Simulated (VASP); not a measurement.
# V in VASP: a series of runs

V is run at these levels: PBE; tasks: relaxation of the atoms, single point.

Everything below comes from runs of VASP 6.6.1. Logs are shortened: lines on timing, memory, paths and dates and some standing lists are left out, and cuts for length are marked.

## (1) The cell of the first run

The cell holds a sheet with vacuum, 1 atom: a = 2.296 Å, b = 2.296 Å, c = 23.800 Å, α = 90.00°, β = 90.00°, γ = 90.00°.

## (2) Relaxation of the atoms, PBE, collinear spin, ferromagnetic start

Input file INCAR:

```
SYSTEM = V
PREC     = Accurate       ! precision mode
ENCUT    = 450            ! plane-wave cutoff, eV
EDIFF    = 1E-7           ! SCF threshold, eV
ISMEAR   = -1             ! smearing method
SIGMA    = 0.05           ! smearing width, eV
LREAL    = .FALSE.        ! projectors in reciprocal space
LASPH    = .TRUE.         ! aspherical terms in the spheres
NELM     = 300            ! most SCF steps
ALGO     = Normal         ! electronic algorithm
ISIF     = 2              ! what is computed and relaxed
LWAVE    = .FALSE.        ! write WAVECAR
LCHARG   = .FALSE.        ! write CHGCAR
ISPIN    = 2              ! spin polarisation
MAGMOM   = 2              ! initial moments
LORBIT   = 11             ! projections on sites
LMAXMIX  = 4              ! l up to which the mixer works
GGA      = PE             ! functional
IBRION   = 2              ! ionic algorithm
NSW      = 80             ! ionic steps
EDIFFG   = -0.02          ! ionic threshold
GGA_COMPAT= .FALSE.      
NELMIN   = 4            
NELMDL   = -8           
AMIX     = 0.1          
BMIX     = 1E-4         
AMIX_MAG = 0.4          
BMIX_MAG = 1E-4         
KPAR     = 4
```

Input file KPOINTS:

```
Automatic mesh
0
G
  11 11 1
  0 0 0
```

Input file POSCAR:

```
V
1.0
    2.2955200000      0.0000000000      0.0000000000
    0.0000000000      2.2955200000      0.0000000000
    0.0000000000      0.0000000000     23.8000000000
V
1
Direct
    0.5000000000      0.5000000000      0.2941200000
```

Potentials or basis: VASP PAW PBE potentials, release 64 (V_sv).

Command:

```console
> cat potpaw_PBE.64/V_sv/POTCAR > POTCAR
> mpirun -np 4 vasp_std > vasp.out
```

OUTCAR:

```text
SYSTEM = V
   PREC = Accurate
   ENCUT = 450
   EDIFF = 1E-7
   ISMEAR = -1
   LREAL = .FALSE.
   LASPH = .TRUE.
   NELM = 300
   ISIF = 2
   ISPIN = 2
   LORBIT = 11
   GGA = PE
   IBRION = 2
   NSW = 80
   EDIFFG = -0.02
   NELMIN = 4
   NELMDL = -8
   AMIX = 0.1
   AMIX_MAG = 0.4

 ion  position               nearest neighbor table
   1  0.500  0.500  0.294-

  LATTYP: Found a simple tetragonal cell.
 ALAT       =     2.2955200000
 C/A-ratio  =    10.3680211891

  Lattice vectors:

 A1 = (   2.2955200000,   0.0000000000,   0.0000000000)
 A2 = (   0.0000000000,   2.2955200000,   0.0000000000)
 A3 = (   0.0000000000,   0.0000000000,  23.8000000000)

Analysis of symmetry for initial positions (statically):
=====================================================================
 Subroutine PRICEL returns:
 Original cell was already a primitive cell.

 Routine SETGRP: Setting up the symmetry group for a
 simple tetragonal supercell.

 Subroutine GETGRP returns: Found 16 space group operations
 (whereof  8 operations were pure point group operations)
 out of a pool of 16 trial point group operations.

The static configuration has the point symmetry C_4v.
 The point group associated with its full space group is D_4h.

Analysis of symmetry for dynamics (positions and initial velocities):
=====================================================================
 Subroutine PRICEL returns:
 Original cell was already a primitive cell.

 Routine SETGRP: Setting up the symmetry group for a
 simple tetragonal supercell.

 Subroutine GETGRP returns: Found 16 space group operations
 (whereof  8 operations were pure point group operations)
 out of a pool of 16 trial point group operations.

The dynamic configuration has the point symmetry C_4v.
 The point group associated with its full space group is D_4h.

Analysis of structural, dynamic, and magnetic symmetry:
=====================================================================
 Subroutine PRICEL returns:
 Original cell was already a primitive cell.

 Routine SETGRP: Setting up the symmetry group for a
 simple tetragonal supercell.

 Subroutine GETGRP returns: Found 16 space group operations
 (whereof  8 operations were pure point group operations)
 out of a pool of 16 trial point group operations.

The overall configuration has the point symmetry C_4v.
 The point group associated with its full space group is D_4h.

 Subroutine INISYM returns: Found 16 space group operations
 (whereof  8 operations are pure point group operations),
 and found     1 'primitive' translations

[... 132 lines left out ...]
  ---------------------------------------------------
  ext. energy  EPLUGINS =         0.00000000
  ---------------------------------------------------
  free energy    TOTEN  =        -6.83099181 eV

  energy without entropy =       -6.81627765  energy(sigma->0) =       -6.82363473

 E-fermi :  -3.3182     XC(G=0):  -2.1881

 val. band max:       -3.5599398230   @ k =   0.1818   0.0909   0.0000
 cond. band min:      -3.3136232136   @ k =   0.2727   0.1818   0.0000
 fundamental gap:      0.2463166094
 Fermi energy:        -3.3182323015

 spin component 1

 k-point     1 :       0.0000    0.0000    0.0000
  band No.  band energies     occupation
      1     -67.3416      1.00000
      2     -41.1559      1.00000
      3     -40.1994      1.00000
      4     -40.1994      1.00000
      5      -7.7424      1.00000
      6      -5.7677      1.00000
      7      -4.3524      1.00000
      8      -3.0416      0.00394
      9      -0.4161      0.00000
     10      -0.4161      0.00000
     11       0.9469      0.00000
[... 267 lines left out ...]
 k-point    21 :       0.4545    0.4545    0.0000
  band No.  band energies     occupation
      1     -66.7467      1.00000
      2     -41.6173      1.00000
      3     -41.6130      1.00000
      4     -40.7407      1.00000
      5      -6.9787      1.00000
      6      -3.7150      0.99964
      7      -3.6321      0.99812
      8      -0.8507      0.00000
      9       2.0900      0.00000
     10       6.2013      0.00000
     11       7.5097      0.00000
 Fermi energy:        -3.3182323015

 spin component 2

 k-point     1 :       0.0000    0.0000    0.0000
  band No.  band energies     occupation
      1     -67.3420      1.00000
      2     -41.1563      1.00000
      3     -40.1998      1.00000
      4     -40.1998      1.00000
      5      -7.7427      1.00000
      6      -5.7684      1.00000
      7      -4.3529      1.00000
      8      -3.0420      0.00397
      9      -0.4164      0.00000
     10      -0.4164      0.00000
     11       0.9466      0.00000
[... 267 lines left out ...]
 k-point    21 :       0.4545    0.4545    0.0000
  band No.  band energies     occupation
      1     -66.7471      1.00000
      2     -41.6178      1.00000
      3     -41.6135      1.00000
      4     -40.7411      1.00000
      5      -6.9788      1.00000
      6      -3.7153      0.99964
      7      -3.6324      0.99814
      8      -0.8513      0.00000
      9       2.0894      0.00000
     10       6.2009      0.00000
     11       7.5093      0.00000

------------------------ aborting loop because EDIFF is reached ----------------------------------------

  FORCE on cell =-STRESS in cart. coord.  units (eV):
  Direction    XX          YY          ZZ          XY          YZ          ZX
  --------------------------------------------------------------------------------------
  -------------------------------------------------------------------------------------
  Total       -0.0592410     -0.0592410     -0.0773307      0.0000000      0.0000000      0.0000000
  in kB       -0.7568218     -0.7568218     -0.9879238      0.0000000      0.0000000      0.0000000
  external PRESSURE =      -0.8338558 kB  Pullay stress =       0.0000000 kB

 VOLUME and BASIS-vectors are now :
 -----------------------------------------------------------------------------
  energy-cutoff  :      450.00
  volume of cell :      125.41
      direct lattice vectors                 reciprocal lattice vectors
     2.295520000  0.000000000  0.000000000     0.435631142  0.000000000  0.000000000
     0.000000000  2.295520000  0.000000000     0.000000000  0.435631142  0.000000000
     0.000000000  0.000000000 23.800000000     0.000000000  0.000000000  0.042016807

 POSITION                                       TOTAL-FORCE (eV/Angst)
 -----------------------------------------------------------------------------------
      1.14776      1.14776      7.00006        -0.000000      0.000000      0.000000
 -----------------------------------------------------------------------------------
    total drift:                                0.000000     -0.000000     -0.000218

  FREE ENERGIE OF THE ION-ELECTRON SYSTEM (eV)
  ---------------------------------------------------
  free  energy   TOTEN  =        -6.8309918093 eV

  energy  without entropy=       -6.8162776472  energy(sigma->0) =       -6.82363473

 reached required accuracy - stopping structural energy minimisation

 total charge

# of ion       s       p       d       tot
------------------------------------------
    1        2.346   6.128   3.295  11.769

 magnetization (x)

# of ion       s       p       d       tot
------------------------------------------
    1       -0.000  -0.000  -0.000  -0.000
```

OSZICAR:

```text
N       E                     dE             d eps       ncg     rms          rms(c)
DAV:   1     0.800275444433E+02    0.80028E+02   -0.76956E+03  1343   0.774E+02
DAV:   2    -0.552040888049E+01   -0.85548E+02   -0.83617E+02  1009   0.263E+02
[... 16 lines left out ...]
DAV:  19    -0.683097667663E+01   -0.20445E-05   -0.29614E-05   954   0.551E-02    0.113E-02
DAV:  20    -0.683098872665E+01   -0.12050E-04   -0.23353E-06   936   0.139E-02    0.774E-03
DAV:  21    -0.683099126908E+01   -0.25424E-05   -0.48297E-06   969   0.123E-02    0.426E-03
DAV:  22    -0.683099175335E+01   -0.48427E-06   -0.12699E-06  1017   0.650E-03    0.229E-03
DAV:  23    -0.683099188585E+01   -0.13249E-06   -0.31227E-07   851   0.472E-03    0.185E-03
DAV:  24    -0.683099180927E+01    0.76577E-07   -0.20212E-07   770   0.332E-03
   1 F= -.68309918E+01 E0= -.68236347E+01  d E =-.683099E+01  mag=    -0.0005
```

Wall time 24 s (4 MPI ranks of Intel Xeon Platinum 8259CL at 2.50GHz (Skylake/Cascade Lake), shared host); peak memory 0.23 GiB.

What came out:

```yaml
Free_energy: -6.8310 eV
Net_moment: 0.00 μB per cell
Valence_electrons_inside_the_program's_atomic_spheres: V 11.77
```

Final structure:
```xyz
1
Lattice="2.2955 0.0000 0.0000 0.0000 2.2955 0.0000 0.0000 0.0000 23.8000" Properties=species:S:1:pos:R:3 pbc="T T T"
V     1.1478    1.1478    7.0001
```

Caveat: the moments typed at the start vanished in this run.

## (3) Single point, PBE, collinear spin, ferromagnetic start

Input file INCAR:

```
PREC = Accurate
ENCUT = 450
EDIFF = 1E-6
ISMEAR = -1
SIGMA = 0.05
LREAL = F
LASPH = T
NELM = 300
ALGO = Normal
ISIF = 2
LWAVE = F
LCHARG = T
ISPIN = 2
MAGMOM = 2
LORBIT = 11
LMAXMIX = 4
LDIPOL = T
IDIPOL = 3
DIPOL = 0.5 0.5 0.294
GGA = PE
LVHAR = T
LVACPOTAV = T
NBANDS = 16
GGA_COMPAT = F
NELMDL = -8
AMIX = 0.1
BMIX = 1E-4
AMIX_MAG = 0.4
BMIX_MAG = 1E-4
KPAR = 4
```

Input file KPOINTS:

```
Automatic mesh
0
Gamma
  11 11 1
```

POSCAR is that of step 2.

Potentials or basis: VASP PAW PBE potentials, release 64 (V_sv).

Command:

```console
> cat potpaw_PBE.64/V_sv/POTCAR > POTCAR
> mpirun -np 4 vasp_std > vasp.out
```

Run time: 15 s. Hardware: 4 MPI ranks of Intel Xeon 6975P-C (Granite Rapids), shared host; peak memory 0.24 GiB.

Results (log left out):

```
Free energy                                           : -6.8310 eV
Net moment                                            : 0.00 μB per cell
Valence electrons inside the program's atomic spheres : V 11.77
```

Levels at points of the mesh, in eV from the Fermi level:
Spin up:
```tsv
k point	band 2	band 3	band 4	band 5	band 6	band 7	band 8	band 9	band 10	band 11
(0.00, 0.00, 0.00)	-37.84	-36.88	-36.88	-4.42	-2.45	-1.03	0.28	2.90	2.90	4.27
```
Spin down:
| k point | band 4 | band 5 | band 6 | band 7 | band 8 | band 9 |
| --- | --- | --- | --- | --- | --- | --- |
| (0.00, 0.00, 0.00) | -36.88 | -4.42 | -2.45 | -1.03 | 0.28 | 2.90 |

Caveat: the moments typed at the start vanished in this run.

## (4) Single point, PBE, collinear spin, ferromagnetic start

Input file INCAR:

```
SYSTEM = V
PREC = Accurate
ENCUT = 400
EDIFF = 1E-6
ISMEAR = -1
SIGMA = 0.05
LREAL = .False.
LASPH = .True.
NELM = 200
ALGO = Normal
ISIF = 2
LWAVE = .False.
LCHARG = .False.
ISPIN = 2
MAGMOM = 2
LORBIT = 11
LMAXMIX = 4
LDIPOL = .True.
IDIPOL = 3
DIPOL = 0.5 0.5 0.294
GGA = PE
NBANDS = 16
GGA_COMPAT = .False.
NELMDL = -8
```

Input file KPOINTS:

```
regular mesh
0
Gamma
  11 11 1
  0 0 0
```

POSCAR is that of step 3.

Potentials or basis: VASP PAW PBE potentials, release 64 (V_sv).

Command:

```console
> cat potpaw_PBE.64/V_sv/POTCAR > POTCAR
> mpirun -np 1 vasp_std > vasp.out
```

OUTCAR:

```text
SYSTEM = V
   PREC = Accurate
   ENCUT = 400
   EDIFF = 1E-6
   ISMEAR = -1
   LREAL = .False.
   LASPH = .True.
   NELM = 200
   ISIF = 2
   ISPIN = 2
   LORBIT = 11
   GGA = PE
   NELMDL = -8

 ion  position               nearest neighbor table
   1  0.500  0.500  0.294-

  LATTYP: Found a simple tetragonal cell.
 ALAT       =     2.2955200000
 C/A-ratio  =    10.3680211891

  Lattice vectors:

 A1 = (   2.2955200000,   0.0000000000,   0.0000000000)
 A2 = (   0.0000000000,   2.2955200000,   0.0000000000)
 A3 = (   0.0000000000,   0.0000000000,  23.8000000000)

Analysis of symmetry for initial positions (statically):
=====================================================================
 Subroutine PRICEL returns:
 Original cell was already a primitive cell.

 Routine SETGRP: Setting up the symmetry group for a
 simple tetragonal supercell.

 Subroutine GETGRP returns: Found 16 space group operations
 (whereof  8 operations were pure point group operations)
 out of a pool of 16 trial point group operations.

The static configuration has the point symmetry C_4v.
[... 592 lines left out ...]
      2     -41.1555      1.00000
      3     -40.1994      1.00000
      4     -40.1994      1.00000
      5      -7.7453      1.00000
      6      -5.7685      1.00000
[... 376 lines left out ...]
      3     -41.6121      1.00000
      4     -40.7402      1.00000
      5      -6.9787      1.00000
      6      -3.7147      0.99964
[... 8 lines left out ...]
     15      12.4458      0.00000
     16      13.4312      0.00000

------------------------ aborting loop because EDIFF is reached ----------------------------------------

 vacuum level on the upper side and lower side of the slab       (xc-potential included)         0.012         0.012

  FORCE on cell =-STRESS in cart. coord.  units (eV):
  Direction    XX          YY          ZZ          XY          YZ          ZX
  --------------------------------------------------------------------------------------
  -------------------------------------------------------------------------------------
  Total       -0.1185554     -0.1185554     -0.1410821      0.0000000      0.0000000      0.0000000
  in kB       -1.5145821     -1.5145821     -1.8023676      0.0000000      0.0000000      0.0000000
  external PRESSURE =      -1.6105106 kB  Pullay stress =       0.0000000 kB

 VOLUME and BASIS-vectors are now :
 -----------------------------------------------------------------------------
  energy-cutoff  :      400.00
  volume of cell :      125.41
      direct lattice vectors                 reciprocal lattice vectors
     2.295520000  0.000000000  0.000000000     0.435631142  0.000000000  0.000000000
     0.000000000  2.295520000  0.000000000     0.000000000  0.435631142  0.000000000
     0.000000000  0.000000000 23.800000000     0.000000000  0.000000000  0.042016807

 POSITION                                       TOTAL-FORCE (eV/Angst)
 -----------------------------------------------------------------------------------
      1.14776      1.14776      7.00006         0.000000     -0.000000      0.000000
 -----------------------------------------------------------------------------------
    total drift:                                0.000000      0.000000     -0.000114

  FREE ENERGIE OF THE ION-ELECTRON SYSTEM (eV)
  ---------------------------------------------------
  free  energy   TOTEN  =        -6.8305080053 eV

  energy  without entropy=       -6.8157907858  energy(sigma->0) =       -6.82314940

 vacuum level on the upper side and lower side of the slab         1.755         1.755

 total charge

# of ion       s       p       d       tot
------------------------------------------
    1        2.347   6.128   3.294  11.769

 magnetization (x)

# of ion       s       p       d       tot
------------------------------------------
    1        0.000   0.000   0.000   0.000
```

OSZICAR:

```text
N       E                     dE             d eps       ncg     rms          rms(c)
DAV:   1     0.740861015436E+02    0.74086E+02   -0.73506E+03  1736   0.488E+02
DAV:   2    -0.596324435080E+01   -0.80049E+02   -0.77362E+02  1512   0.183E+02
DAV:   3    -0.700830061460E+01   -0.10451E+01   -0.10409E+01  1680   0.256E+01
[... 13 lines left out ...]
DAV: 134    -0.683049315898E+01   -0.10905E-04   -0.32010E-06  1440   0.969E-03    0.108E-02
DAV: 135    -0.683050016523E+01   -0.70063E-05   -0.19870E-07  1208   0.281E-03    0.465E-03
DAV: 136    -0.683050644089E+01   -0.62757E-05   -0.19870E-07  1256   0.314E-03    0.455E-04
DAV: 137    -0.683050746667E+01   -0.10258E-05   -0.41954E-08  1184   0.125E-03    0.922E-04
DAV: 138    -0.683050800533E+01   -0.53866E-06   -0.17613E-08  1120   0.629E-04
   1 F= -.68305080E+01 E0= -.68231494E+01  d E =-.147172E-01  mag=     0.0001
```

stdout:

```text
POSCAR found type information on POSCAR V
 POSCAR found :  1 types and       1 ions
 scaLAPACK will be used
 LDA part: xc-table for (Slater+PW92), standard interpolation
 POSCAR, INCAR and KPOINTS ok, starting setup
 FFT: planning ... GRIDC
 FFT: planning ... GRID_SOFT
 FFT: planning ... GRID
 WAVECAR not read
 entering main loop
```

Run time: 9.6 min. Hardware: 1 thread of Intel Xeon 8481C, shared host; peak memory 0.24 GiB.

What came out:

| Property | Result |
| --- | --- |
| Free energy | -6.8305 eV |
| Net moment | 0.00 μB per cell |
| Valence electrons inside the program's atomic spheres | V 11.77 |

Caveat: the moments typed at the start vanished in this run.

## (5) Overview

| task | cell | cutoff (eV) | dipole correction | second try | gap on the mesh (eV) | moment (μB) |
| --- | --- | --- | --- | --- | --- | --- |
| relaxation of the atoms | atoms relaxed | 450 | no | not_converged | none | 0.00 |
| single point | as given | 450 | yes | not_converged | none | 0.00 |
| single point | as given | 400 | yes | - | none | 0.00 |

Alike in all rows: level PBE; potentials or basis VASP PAW PBE potentials, release 64 (V_sv); spin collinear, ferromagnetic start; k mesh 11 × 11 × 1; smearing fermi-dirac 0.05 eV.

Caveats: the moments typed at the start vanished in this run.

Total energies depend on the potentials used, so only differences within one code and one set of settings carry meaning.

The gap in the log of VASP goes by the Fermi energy; the results here count the filled bands.